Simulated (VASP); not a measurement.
# WS2 in VASP: single point with PBEsol

Aim: the single point of WS2 with PBEsol.

All numbers are computed with VASP 6.6.1; they aren't measurements. Logs are shortened: lines on timing, memory, paths and dates and some standing lists are left out, and cuts for length are marked.

### 1 The cell of the first run

The cell holds a slab with vacuum, 3 atoms: a = 3.151 Å, b = 3.151 Å, c = 21.340 Å, α = 90.00°, β = 90.00°, γ = 120.00°.

### 2 Single point, PBEsol, non-collinear spin, zero start, spin-orbit coupling

Contents of INCAR:

```
SYSTEM = WS2
ALGO     = Normal         ! electronic algorithm
DIPOL    = 0.5 0.5 0.430
EDIFF    = 1E-6           ! SCF threshold, eV
ENCUT    = 400            ! plane-wave cutoff, eV
GGA      = PS             ! functional
GGA_COMPAT= .False.      
IDIPOL   = 3            
ISIF     = 2              ! what is computed and relaxed
ISMEAR   = 0              ! smearing method
LASPH    = .True.         ! aspherical terms in the spheres
LCHARG   = .False.        ! write CHGCAR
LDIPOL   = .True.       
LMAXMIX  = 4              ! l up to which the mixer works
LORBIT   = 11             ! projections on sites
LORBMOM  = .True.       
LREAL    = .False.        ! projectors in reciprocal space
LSORBIT  = .True.         ! spin-orbit coupling
LWAVE    = .False.        ! write WAVECAR
MAGMOM   = 0 0 0 0 0 0 0 0 0 ! initial moments
NBANDS   = 39             ! bands
NELM     = 200            ! most SCF steps
NELMDL   = -8           
PREC     = Accurate       ! precision mode
SIGMA    = 0.04           ! smearing width, eV
```

Contents of KPOINTS:

```
k-points
0
Gamma
  12 12 1
  0 0 0
```

Contents of POSCAR:

```
WS2
1.0
    3.1512732020      0.0000000000      0.0000000000
   -1.5756366010      2.7290826472      0.0000000000
    0.0000000000      0.0000000000     21.3400000000
S W
2 1
Direct
    0.6666666667      0.3333333333      0.3567153044
    0.6666666667      0.3333333333      0.5030965578
    0.3333333333      0.6666666667      0.4299499743
```

Potentials or basis: VASP PAW PBE potentials, release 64 (S, W_sv).

Run with:

```sh
$ cat potpaw_PBE.64/S/POTCAR potpaw_PBE.64/W_sv/POTCAR > POTCAR
$ mpirun -np 1 vasp_ncl > vasp.out
```

OUTCAR:

```text
SYSTEM = WS2
   EDIFF = 1E-6
   ENCUT = 400
   GGA = PS
   ISIF = 2
   ISMEAR = 0
   LASPH = .True.
   LORBIT = 11
   LREAL = .False.
   LSORBIT = .True.
   NELM = 200
   NELMDL = -8
   PREC = Accurate

 ion  position               nearest neighbor table
   1  0.667  0.333  0.357-   3 2.40   3 2.40   3 2.40
   2  0.667  0.333  0.503-   3 2.40   3 2.40   3 2.40
   3  0.333  0.667  0.430-   2 2.40   2 2.40   2 2.40   1 2.40   1 2.40   1 2.40

  LATTYP: Found a hexagonal cell.
 ALAT       =     3.1512732020
 C/A-ratio  =     6.7718660465

  Lattice vectors:

 A1 = (   3.1512732020,   0.0000000000,   0.0000000000)
 A2 = (  -1.5756366010,   2.7290826472,   0.0000000000)
 A3 = (   0.0000000000,   0.0000000000,  21.3400000000)

Analysis of symmetry for initial positions (statically):
=====================================================================
 Subroutine PRICEL returns:
 Original cell was already a primitive cell.

 Routine SETGRP: Setting up the symmetry group for a
 hexagonal supercell.

 Subroutine GETGRP returns: Found  6 space group operations
 (whereof  6 operations were pure point group operations)
 out of a pool of 24 trial point group operations.

The static configuration has the point symmetry C_3v.

Analysis of symmetry for dynamics (positions and initial velocities):
=====================================================================
 Subroutine PRICEL returns:
 Original cell was already a primitive cell.

 Routine SETGRP: Setting up the symmetry group for a
 hexagonal supercell.

 Subroutine GETGRP returns: Found  6 space group operations
 (whereof  6 operations were pure point group operations)
 out of a pool of 24 trial point group operations.

The dynamic configuration has the point symmetry C_3v.

Analysis of structural, dynamic, and magnetic symmetry:
=====================================================================
 Subroutine PRICEL returns:
 Original cell was already a primitive cell.

 Routine SETGRP: Setting up the symmetry group for a
 hexagonal supercell.

 Subroutine GETGRP returns: Found  6 space group operations
 (whereof  6 operations were pure point group operations)
 out of a pool of 24 trial point group operations.

The overall configuration has the point symmetry C_3v.

 Subroutine INISYM returns: Found  6 space group operations
 (whereof  6 operations are pure point group operations),
 and found     1 'primitive' translations

----------------------------------------------------------------------------------------

                                     Primitive cell

  volume of cell :     183.5258

  direct lattice vectors                    reciprocal lattice vectors
     3.151273202  0.000000000  0.000000000     0.317332055  0.183211747  0.000000000
    -1.575636601  2.729082647  0.000000000     0.000000000  0.366423494  0.000000000
     0.000000000  0.000000000 21.340000000     0.000000000  0.000000000  0.046860356

  length of vectors
     3.151273202  3.151273202 21.340000000     0.366423494  0.366423494  0.046860356

  position of ions in fractional coordinates (direct lattice)
     0.666666667  0.333333333  0.356715304
     0.666666667  0.333333333  0.503096558
     0.333333333  0.666666667  0.429949974

  ion indices of the primitive-cell ions
   primitive index   ion index
                 1           1
                 2           2
                 3           3

----------------------------------------------------------------------------------------

 KPOINTS: k-points

Automatic generation of k-mesh.
 Grid dimensions read from file:
 generate k-points for:   12   12    1

 Generating k-lattice:

  Cartesian coordinates                     Fractional coordinates (reciprocal lattice)
[... 107 lines left out ...]

 dipolmoment           0.000000      0.000000      0.000049 electrons x Angstroem

 Free energy of the ion-electron system (eV)
  ---------------------------------------------------
  ext. energy  EPLUGINS =         0.00000000
  ---------------------------------------------------
  free energy    TOTEN  =       -26.00511030 eV

  energy without entropy =      -26.00511030  energy(sigma->0) =      -26.00511030

 E-fermi :  -1.6302     XC(G=0):  -3.6803

 val. band max:       -1.9018917534   @ k =   0.3333   0.3333   0.0000
 cond. band min:      -0.2602589218   @ k =   0.3333   0.3333   0.0000
 fundamental gap:      1.6416328315
 Fermi energy:        -1.6302074464

 k-point     1 :       0.0000    0.0000    0.0000
  band No.  band energies     occupation
      1     -76.0265      1.00000
      2     -76.0265      1.00000
      3     -46.0929      1.00000
      4     -46.0929      1.00000
      5     -37.4797      1.00000
      6     -37.4797      1.00000
[... 973 lines left out ...]
     37       5.6035      0.00000
     38       5.6479      0.00000

 [... further k-points ...]

 [bands above 38 left out]

------------------------ aborting loop because EDIFF is reached ----------------------------------------

 vacuum level on the upper side and lower side of the slab       (xc-potential included)        -0.198        -0.199

  FORCE on cell =-STRESS in cart. coord.  units (eV):
  Direction    XX          YY          ZZ          XY          YZ          ZX
  --------------------------------------------------------------------------------------
  -------------------------------------------------------------------------------------
  Total        0.0195603      0.0195603      0.3016600     -0.0000000      0.0000000      0.0000000
  in kB        0.1707611      0.1707611      2.6334871     -0.0000000      0.0000000      0.0000000
  external PRESSURE =       0.9916698 kB  Pullay stress =       0.0000000 kB

 VOLUME and BASIS-vectors are now :
 -----------------------------------------------------------------------------
  energy-cutoff  :      400.00
  volume of cell :      183.53
      direct lattice vectors                 reciprocal lattice vectors
     3.151273202  0.000000000  0.000000000     0.317332055  0.183211747  0.000000000
    -1.575636601  2.729082647  0.000000000     0.000000000  0.366423494  0.000000000
     0.000000000  0.000000000 21.340000000     0.000000000  0.000000000  0.046860356

 POSITION                                       TOTAL-FORCE (eV/Angst)
 -----------------------------------------------------------------------------------
      1.57564      0.90969      7.61230         0.000000     -0.000000     -0.089464
      1.57564      0.90969     10.73608        -0.000000      0.000000      0.120961
     -0.00000      1.81939      9.17513        -0.000000     -0.000000     -0.031497
 -----------------------------------------------------------------------------------
    total drift:                               -0.000000      0.000000      0.000360

  FREE ENERGIE OF THE ION-ELECTRON SYSTEM (eV)
  ---------------------------------------------------
  free  energy   TOTEN  =       -26.0051102990 eV

  energy  without entropy=      -26.0051102990  energy(sigma->0) =      -26.00511030

 vacuum level on the upper side and lower side of the slab         3.414         3.413

 orbital moment (x)

 # of ion     p       d       tot
 ----------------------------------------
  1        -0.000   0.000  -0.000
  2         0.000   0.000   0.000
  3         0.000   0.000   0.000
 ----------------------------------------
           -0.000   0.000   0.000

 orbital moment (y)

 # of ion     p       d       tot
 ----------------------------------------
  1         0.000   0.000   0.000
  2         0.000   0.000   0.000
  3        -0.000  -0.000  -0.000
 ----------------------------------------
            0.000  -0.000   0.000

 orbital moment (z)

 # of ion     p       d       tot
 ----------------------------------------
  1         0.000   0.000   0.000
  2         0.000   0.000   0.000
  3         0.000   0.000   0.000
 ----------------------------------------
            0.000   0.000   0.000

 Spin-Orbit-Coupling matrix elements

 Ion:    1  E_soc:     -0.0029920
 l=   1
     0.0000000    -0.0004627    -0.0005707
    -0.0004627     0.0000000    -0.0004627
    -0.0005707    -0.0004627     0.0000000
 l=   2
     0.0000000     0.0000000     0.0000000     0.0000000     0.0000000
     0.0000000     0.0000000     0.0000000     0.0000000     0.0000000
     0.0000000     0.0000000     0.0000000     0.0000000     0.0000000
     0.0000000     0.0000000     0.0000000     0.0000000     0.0000000
     0.0000000     0.0000000     0.0000000     0.0000000     0.0000000
 l=   3
     0.0000000     0.0000000     0.0000000     0.0000000     0.0000000     0.0000000     0.0000000
     0.0000000     0.0000000     0.0000000     0.0000000     0.0000000     0.0000000     0.0000000
     0.0000000     0.0000000     0.0000000     0.0000000     0.0000000     0.0000000     0.0000000
     0.0000000     0.0000000     0.0000000     0.0000000     0.0000000     0.0000000     0.0000000
[... 29 lines left out ...]
 l=   2
     0.0000000    -0.0050364     0.0000000    -0.0050364    -0.0221465
    -0.0050364     0.0000000    -0.0162152    -0.0043157    -0.0050364
     0.0000000    -0.0162152     0.0000000    -0.0162152     0.0000000
    -0.0050364    -0.0043157    -0.0162152     0.0000000    -0.0050364
    -0.0221465    -0.0050364     0.0000000    -0.0050364     0.0000000
 l=   3
     0.0000000     0.0000000     0.0000000     0.0000000     0.0000000     0.0000000     0.0000000
     0.0000000     0.0000000     0.0000000     0.0000000     0.0000000     0.0000000     0.0000000
     0.0000000     0.0000000     0.0000000     0.0000000     0.0000000     0.0000000     0.0000000
     0.0000000     0.0000000     0.0000000     0.0000000     0.0000000     0.0000000     0.0000000
     0.0000000     0.0000000     0.0000000     0.0000000     0.0000000     0.0000000     0.0000000
     0.0000000     0.0000000     0.0000000     0.0000000     0.0000000     0.0000000     0.0000000
     0.0000000     0.0000000     0.0000000     0.0000000     0.0000000     0.0000000     0.0000000

 total charge

# of ion       s       p       d       tot
------------------------------------------
    1        1.352   2.351   0.000   3.703
    2        1.352   2.351   0.000   3.704
    3        2.326   6.345   3.426  12.096
--------------------------------------------------
tot          5.031  11.047   3.426  19.503

 magnetization (x)

# of ion       s       p       d       tot
------------------------------------------
    1       -0.000  -0.000   0.000  -0.000
    2        0.000   0.000   0.000   0.000
    3       -0.000   0.000   0.000  -0.000
--------------------------------------------------
tot         -0.000  -0.000   0.000  -0.000

 magnetization (y)

# of ion       s       p       d       tot
------------------------------------------
    1        0.000   0.000   0.000   0.000
    2        0.000   0.000   0.000   0.000
    3        0.000   0.000   0.000   0.000
--------------------------------------------------
tot          0.000   0.000   0.000   0.000

 magnetization (z)

# of ion       s       p       d       tot
------------------------------------------
    1        0.000  -0.000   0.000  -0.000
    2        0.000  -0.000   0.000  -0.000
    3        0.000  -0.000  -0.000  -0.000
--------------------------------------------------
tot          0.000  -0.000  -0.000  -0.000
```

Run time: 11 min. Hardware: 1 thread of Oxide Virtual Turin-like, shared host; peak memory 0.69 GiB.

Results:

```yaml
Free_energy: -26.0051 eV
Largest_force: 0.121 eV/Å
Net_moment: 0.00 μB per cell
Valence_electrons_inside_the_program's_atomic_spheres: S 3.70; W 12.10
```

Forces on the atoms (eV/Å):
```
S    0.000  0.000 -0.089
S    0.000  0.000  0.121
W    0.000  0.000 -0.031
```

Moments on the atoms (μB; x, y, z):
```
S   0.00 0.00 0.00
S   0.00 0.00 0.00
W   0.00 0.00 0.00
```

Caveat: the PAW data sets were made with another functional, which shifts forces and pressure a little.
